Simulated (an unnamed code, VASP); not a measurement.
K: VASP beside the unnamed code

```
CELL_PARAMETERS angstrom
4.15678 0.00000 0.00000
0.00000 4.15678 0.00000
0.00000 0.00000 4.15678
ATOMIC_POSITIONS crystal
K 0.00000 0.00000 0.00000
```

Alike in both runs: task single point; functional LDA; k mesh 13 × 13 × 13; occupations fermi-dirac, width 0.1 eV; no spin polarisation.

|  | VASP | unnamed code |
| --- | --- | --- |
| version | VASP 6.6.1 | unnamed code |
| potentials or method | VASP PAW LDA potentials, release 64 (K_sv), cutoff 520 eV | plane waves (420 eV) with PAW, scalar-relativistic |
| valence electrons in the cell | 9 | 9 |

|  | VASP | unnamed code | unnamed code less VASP |
| --- | --- | --- | --- |
| pressure (GPa) | -0.1 | -0.1 | +0.01 |

LDA's correlation is that of Perdew and Zunger in VASP and of Perdew and Wang (1992) in the unnamed code.
